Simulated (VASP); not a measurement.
# TaS2 (v_r1.b) in VASP: single point with PBEsol+D3(BJ)

Aim: the single point of TaS2 (v_r1.b) with PBEsol+D3(BJ).

Program: VASP 6.6.1. These are calculated values, not measurements. Logs are shortened: lines on timing, memory, paths and dates and some standing lists are left out, and cuts for length are marked.

### Step 1. The cell of the first run

The cell holds a slab with vacuum, 3 atoms: a = 3.257 Å, b = 3.257 Å, c = 24.680 Å, α = 90.00°, β = 90.00°, γ = 120.00°.

### Step 2. Single point, PBEsol+D3(BJ)

Contents of INCAR:

```
ALGO = Normal
DIPOL = 0.5 0.5 0.623
EDIFF = 1E-6
ENCUT = 400
GGA = PS
GGA_COMPAT = F
IDIPOL = 3
ISIF = 2
ISMEAR = 0
IVDW = 12
LASPH = T
LCHARG = F
LDIPOL = T
LREAL = F
LWAVE = F
NBANDS = 18
NELM = 120
NELMDL = -8
PREC = Accurate
SIGMA = 0.04
```

Contents of KPOINTS:

```
k-points
0
Gamma
  12 12 1
```

Contents of POSCAR:

```
TaS2
1.0
    3.2573325138      0.0000000000      0.0000000000
   -1.6286662569      2.8209327055      0.0000000000
    0.0000000000      0.0000000000     24.6800000000
S Ta
2 1
Direct
    0.3333333333      0.6666666667      0.5591364677
    0.3333333333      0.6666666667      0.6861160725
    0.0000000000      0.0000000000      0.6223976288
```

Potentials or basis: VASP PAW PBE potentials, release 64 (S, Ta_pv).

Launch:

```console
$ cat potpaw_PBE.64/S/POTCAR potpaw_PBE.64/Ta_pv/POTCAR > POTCAR
$ mpirun -np 1 vasp_std > vasp.out
```

OUTCAR:

```text
EDIFF = 1E-6
   ENCUT = 400
   GGA = PS
   ISIF = 2
   ISMEAR = 0
   IVDW = 12
   LASPH = T
   LREAL = F
   NELM = 120
   NELMDL = -8
   PREC = Accurate
 IVDW          = 12

 ion  position               nearest neighbor table
   1  0.333  0.667  0.559-   3 2.44   3 2.44   3 2.44
   2  0.333  0.667  0.686-   3 2.45   3 2.45   3 2.45
   3  0.000  0.000  0.622-   1 2.44   1 2.44   1 2.44   2 2.45   2 2.45   2 2.45

  LATTYP: Found a hexagonal cell.
 ALAT       =     3.2573325138
 C/A-ratio  =     7.5767518040

  Lattice vectors:

 A1 = (   3.2573325138,   0.0000000000,   0.0000000000)
 A2 = (  -1.6286662569,   2.8209327055,   0.0000000000)
 A3 = (   0.0000000000,   0.0000000000,  24.6800000000)

Analysis of symmetry for initial positions (statically):
=====================================================================
 Subroutine PRICEL returns:
 Original cell was already a primitive cell.

 Routine SETGRP: Setting up the symmetry group for a
 hexagonal supercell.

 Subroutine GETGRP returns: Found  6 space group operations
 (whereof  6 operations were pure point group operations)
 out of a pool of 24 trial point group operations.

The static configuration has the point symmetry C_3v.

Analysis of symmetry for dynamics (positions and initial velocities):
=====================================================================
 Subroutine PRICEL returns:
 Original cell was already a primitive cell.

 Routine SETGRP: Setting up the symmetry group for a
 hexagonal supercell.

 Subroutine GETGRP returns: Found  6 space group operations
 (whereof  6 operations were pure point group operations)
 out of a pool of 24 trial point group operations.

The dynamic configuration has the point symmetry C_3v.

 Subroutine INISYM returns: Found  6 space group operations
 (whereof  6 operations are pure point group operations),
 and found     1 'primitive' translations

----------------------------------------------------------------------------------------

                                     Primitive cell

  volume of cell :     226.7775

  direct lattice vectors                    reciprocal lattice vectors
     3.257332514  0.000000000  0.000000000     0.306999668  0.177246341  0.000000000
    -1.628666257  2.820932706  0.000000000     0.000000000  0.354492682  0.000000000
     0.000000000  0.000000000 24.680000000     0.000000000  0.000000000  0.040518639

  length of vectors
     3.257332514  3.257332514 24.680000000     0.354492682  0.354492682  0.040518639

  position of ions in fractional coordinates (direct lattice)
     0.333333333  0.666666667  0.559136468
     0.333333333  0.666666667  0.686116072
     0.000000000  0.000000000  0.622397629

  ion indices of the primitive-cell ions
   primitive index   ion index
                 1           1
                 2           2
                 3           3

----------------------------------------------------------------------------------------

 KPOINTS: k-points

Automatic generation of k-mesh.
 Grid dimensions read from file:
 generate k-points for:   12   12    1

 Generating k-lattice:

  Cartesian coordinates                     Fractional coordinates (reciprocal lattice)
     0.025583306  0.014770528  0.000000000     0.083333333  0.000000000  0.000000000
     0.000000000  0.029541057  0.000000000     0.000000000  0.083333333  0.000000000
     0.000000000  0.000000000  0.040518639     0.000000000  0.000000000  1.000000000

  Length of vectors
     0.029541057  0.029541057  0.040518639

  Shift w.r.t. Gamma in fractional coordinates (k-lattice)
     0.000000000  0.000000000  0.000000000

 Subroutine IBZKPT returns following result:
 ===========================================

 Found     19 irreducible k-points:

 Following reciprocal coordinates:
            Coordinates               Weight
  0.000000  0.000000  0.000000      1.000000
  0.083333  0.000000  0.000000      6.000000
  0.166667  0.000000  0.000000      6.000000
  0.250000  0.000000  0.000000      6.000000
  0.333333  0.000000  0.000000      6.000000
  0.416667  0.000000  0.000000      6.000000
[... 11 lines left out ...]
  0.333333  0.250000  0.000000     12.000000
  0.333333  0.333333  0.000000      2.000000
   k-points           NKPTS =     19   k-points in BZ     NKDIM =     19   number of bands    NBANDS=     18
   number of dos      NEDOS =    301   number of ions     NIONS =      3
   total plane-waves  NPLWV =  93312
   dimension x,y,z NGX =    24 NGY =   24 NGZ =  162
   dimension x,y,z NGXF=    48 NGYF=   48 NGZF=  324
   ions per type =               2   1
   NGX,Y,Z   is equivalent  to a cutoff of  12.25, 12.25, 10.91 a.u.
   NGXF,Y,Z  is equivalent  to a cutoff of  24.50, 24.50, 21.82 a.u.
 SYSTEM =  unknown system
   PREC   = accura    normal or accurate (medium, high low for compatibility)
   ISTART =      0    job   : 0-new  1-cont  2-samecut
   ICHARG =      2    charge: 1-file 2-atom 10-const
   ISPIN  =      1    spin polarized calculation?
   LNONCOLLINEAR =      F non collinear calculations
   LSORBIT =      F    spin-orbit coupling
   LASPH  =      T    aspherical Exc in radial PAW
   ENCUT  =  400.0 eV  29.40 Ry    5.42 a.u.   5.31  5.31 40.25*2*pi/ulx,y,z
   NELM   =    120;   NELMIN=  2; NELMDL= -8     # of ELM steps
   EDIFF  = 0.1E-05   stopping-criterion for ELM
   LREAL  =      F    real-space projection
   EDIFFG = 0.1E-04   stopping-criterion for IOM
   NSW    =      0    number of steps for IOM
   IBRION =     -1    ionic relax: 0-MD 1-quasi-New 2-CG
   NFREE  =      0    steps in history (QN), initial steepest desc. (CG)
   ISIF   =      2    stress and relaxation
   ISYM   =      2    0-nonsym 1-usesym 2-fastsym
   POTIM  = 0.5000    time-step for ionic-motion
   TEBEG  =    0.0;   TEEND  =   0.0 temperature during run
   PSTRESS=    0.0 pullay stress
   NELECT =      23.0000    total number of electrons
   NUPDOWN=      -1.0000    fix difference up-down
   EMIN   =  10.00;   EMAX   =-10.00  energy-range for DOS
   EFERMI =   0.00;   METHOD = LEGACY
   ISMEAR =     0;   SIGMA  =   0.04  broadening in eV -4-tet -1-fermi 0-gaus
   EFERMI_NEDOS =   21; number of points for ismear=-14 and -15
   IALGO  =     38    algorithm
   IMIX   =      4    mixing-type and parameters
     AMIX     =   0.40;   BMIX     =  1.00
     AMIX_MAG =   1.60;   BMIX_MAG =  1.00
  volume/ion in A,a.u.               =      75.59       510.12
  Fermi-wavevector in a.u.,A,eV,Ry     =   0.763456  1.442723  7.930364  0.582865
  Thomas-Fermi vector in A             =   1.863142
   LORBIT       =      0    0 simple, 1 ext, 2 COOP (PROOUT), +10 PAW based schemes
   GGA     = PS    functional components
   LHFCALC =     F    Hartree Fock is set to
   AEXX    =    0.0000 exact exchange contribution
   IVDW    =    12    specifies the selected vdW correction
   LEPSILON=     F    determine dielectric tensor
   LRPA    =     F    only Hartree local field effects (RPA)
 non-spin polarized calculation
 Gauss-broadening in eV      SIGMA  =   0.04
  energy-cutoff  :      400.00
  volume of cell :      226.78
 maximum number of plane-waves:      4156
 NGX is ok and might be reduce to    24
   NGX = 11   NGY = 11   NGZ = 81

 dipolmoment           0.000000      0.000000     -0.000001 electrons x Angstroem

 number of electron      23.0000000 magnetization

 dipolmoment           0.000000      0.000000      0.001377 electrons x Angstroem

 Free energy of the ion-electron system (eV)
  ---------------------------------------------------
  ext. energy  EPLUGINS =         0.00000000
  ---------------------------------------------------
  free energy    TOTEN  =       -24.58001394 eV

  energy without entropy =      -24.57855554  energy(sigma->0) =      -24.57928474

 E-fermi :  -3.2751     XC(G=0):  -3.0501

 val. band max:       -3.2838593954   @ k =   0.2500   0.0000   0.0000
 cond. band min:      -3.1672541833   @ k =   0.3333   0.1667   0.0000
 fundamental gap:      0.1166052121
 Fermi energy:        -3.2751352793

 k-point     1 :       0.0000    0.0000    0.0000
  band No.  band energies     occupation
      1     -37.5566      2.00000
      2     -37.3866      2.00000
      3     -37.3866      2.00000
      4     -17.4328      2.00000
      5     -15.7942      2.00000
      6      -9.0367      2.00000
[... 10 lines left out ...]
     17       1.7376      0.00000
     18       2.4378      0.00000

 k-point     2 :       0.0833    0.0000    0.0000
  band No.  band energies     occupation
      1     -37.5515      2.00000
      2     -37.4133      2.00000
      3     -37.3926      2.00000
      4     -17.3235      2.00000
      5     -15.7607      2.00000
      6      -8.9057      2.00000
[... 10 lines left out ...]
     17       2.1790      0.00000
     18       2.5732      0.00000

 k-point     3 :       0.1667    0.0000    0.0000
  band No.  band energies     occupation
      1     -37.5376      2.00000
      2     -37.4856      2.00000
      3     -37.4091      2.00000
      4     -17.0143      2.00000
      5     -15.6661      2.00000
      6      -8.5512      2.00000
[... 10 lines left out ...]
     17       2.8195      0.00000
     18       2.9582      0.00000

 k-point     4 :       0.2500    0.0000    0.0000
  band No.  band energies     occupation
      1     -37.5827      2.00000
      2     -37.5186      2.00000
      3     -37.4315      2.00000
      4     -16.5601      2.00000
      5     -15.5279      2.00000
      6      -8.1856      2.00000
[... 10 lines left out ...]
     17       3.3795      0.00000
     18       3.5500      0.00000

 k-point     5 :       0.3333    0.0000    0.0000
  band No.  band energies     occupation
      1     -37.6780      2.00000
      2     -37.4995      2.00000
      3     -37.4538      2.00000
      4     -16.0553      2.00000
      5     -15.3774      2.00000
      6      -8.4854      2.00000
[... 10 lines left out ...]
     17       3.6604      0.00000
     18       4.2178      0.00000

 k-point     6 :       0.4167    0.0000    0.0000
  band No.  band energies     occupation
      1     -37.7467      2.00000
      2     -37.4854      2.00000
      3     -37.4701      2.00000
      4     -15.6388      2.00000
      5     -15.2574      2.00000
      6      -8.9712      2.00000
[... 10 lines left out ...]
     17       2.9225      0.00000
     18       4.6284      0.00000

 k-point     7 :       0.5000    0.0000    0.0000
  band No.  band energies     occupation
      1     -37.7716      2.00000
      2     -37.4803      2.00000
      3     -37.4760      2.00000
      4     -15.4728      2.00000
      5     -15.2108      2.00000
      6      -9.1656      2.00000
[... 10 lines left out ...]
     17       2.3139      0.00000
     18       4.7575      0.00000

 k-point     8 :       0.0833    0.0833    0.0000
  band No.  band energies     occupation
      1     -37.5420      2.00000
      2     -37.4614      2.00000
      3     -37.4052      2.00000
      4     -17.1142      2.00000
      5     -15.6965      2.00000
      6      -8.6597      2.00000
[... 10 lines left out ...]
     17       2.6792      0.00000
     18       2.8338      0.00000
[... 124 lines left out ...]
     17       4.2836      0.00000
     18       4.6636      0.00000

 k-point    15 :       0.3333    0.1667    0.0000
  band No.  band energies     occupation
      1     -37.7238      2.00000
      2     -37.5261      2.00000
      3     -37.4803      2.00000
      4     -15.4889      2.00000
      5     -15.1935      2.00000
      6      -8.6453      2.00000
[... 10 lines left out ...]
     17       3.4895      0.00000
     18       5.1699      0.00000

 k-point    16 :       0.4167    0.1667    0.0000
  band No.  band energies     occupation
      1     -37.7404      2.00000
      2     -37.5365      2.00000
      3     -37.4759      2.00000
      4     -15.3436      2.00000
      5     -15.1480      2.00000
      6      -8.7668      2.00000
[... 10 lines left out ...]
     17       2.9402      0.00000
     18       5.6487      0.00000

 k-point    17 :       0.2500    0.2500    0.0000
  band No.  band energies     occupation
      1     -37.7012      2.00000
      2     -37.5495      2.00000
      3     -37.4803      2.00000
      4     -15.4942      2.00000
      5     -15.1876      2.00000
      6      -8.3985      2.00000
[... 10 lines left out ...]
     17       4.0723      0.00000
     18       5.0346      0.00000

 k-point    18 :       0.3333    0.2500    0.0000
  band No.  band energies     occupation
      1     -37.7059      2.00000
      2     -37.5879      2.00000
      3     -37.4733      2.00000
      4     -15.2690      2.00000
      5     -15.1094      2.00000
      6      -8.3593      2.00000
[... 10 lines left out ...]
     17       3.6184      0.00000
     18       4.8803      0.00000

 k-point    19 :       0.3333    0.3333    0.0000
  band No.  band energies     occupation
      1     -37.6771      2.00000
      2     -37.6328      2.00000
      3     -37.4708      2.00000
      4     -15.1877      2.00000
      5     -15.0752      2.00000
      6      -8.4003      2.00000
[... 10 lines left out ...]
     17       3.9175      0.00000
     18       4.2619      0.00000

------------------------ aborting loop because EDIFF is reached ----------------------------------------

 vacuum level on the upper side and lower side of the slab       (xc-potential included)         0.005        -0.021

 Edisp (eV)   -0.72407

 E8    (eV) :    -0.4930

  FORCE on cell =-STRESS in cart. coord.  units (eV):
  Direction    XX          YY          ZZ          XY          YZ          ZX
  --------------------------------------------------------------------------------------
  -------------------------------------------------------------------------------------
  Total       0.56329     0.56329     0.08800     0.00000    -0.00000     0.00000
  in kB       3.97960     3.97960     0.62169     0.00000    -0.00000     0.00000
  external pressure =        2.86 kB  Pullay stress =        0.00 kB

 VOLUME and BASIS-vectors are now :
 -----------------------------------------------------------------------------
  energy-cutoff  :      400.00
  volume of cell :      226.78
      direct lattice vectors                 reciprocal lattice vectors
     3.257332514  0.000000000  0.000000000     0.306999668  0.177246341  0.000000000
    -1.628666257  2.820932706  0.000000000     0.000000000  0.354492682  0.000000000
     0.000000000  0.000000000 24.680000000     0.000000000  0.000000000  0.040518639

 POSITION                                       TOTAL-FORCE (eV/Angst)
 -----------------------------------------------------------------------------------
     -0.00000      1.88062     13.79949        -0.000000     -0.000000     -0.107871
     -0.00000      1.88062     16.93334         0.000000      0.000000     -0.034090
      0.00000      0.00000     15.36077         0.000000     -0.000000      0.141961
 -----------------------------------------------------------------------------------
    total drift:                                0.000000     -0.000000     -0.000281

  FREE ENERGIE OF THE ION-ELECTRON SYSTEM (eV)
  ---------------------------------------------------
  free  energy   TOTEN  =       -25.3040827408 eV

  energy  without entropy=      -25.3026243398  energy(sigma->0) =      -25.30335354

 vacuum level on the upper side and lower side of the slab         2.649         2.634
```

Run time: 48 s. Hardware: 1 thread of Intel Xeon 6975P-C (Granite Rapids), shared host; peak memory 0.3 GiB.

What came out:

| Quantity | Value |
| --- | --- |
| Free energy | -25.3041 eV |
| Largest force | 0.142 eV/Å |
| Dispersion energy per atom | -0.241 eV |

Forces in eV/Å, atoms in the order of the input:
```
S    0.000  0.000 -0.108
S    0.000  0.000 -0.034
Ta   0.000  0.000  0.142
```

Levels at points of the mesh, in eV from the Fermi level:
```csv
k point,band 8,band 9,band 10,band 11,band 12,band 13,band 14,band 15
"(0.00, 0.00, 0.00)",-2.28,-1.63,-1.08,-1.08,0.94,3.52,3.52,3.60
"(0.50, 0.00, 0.00)",-3.85,-2.83,-1.60,-1.01,-0.26,4.03,4.37,4.63
```

Caveat: the PAW data sets were made with another functional, which shifts forces and pressure a little; spin-orbit coupling is left out, which moves the levels of the heavy elements.
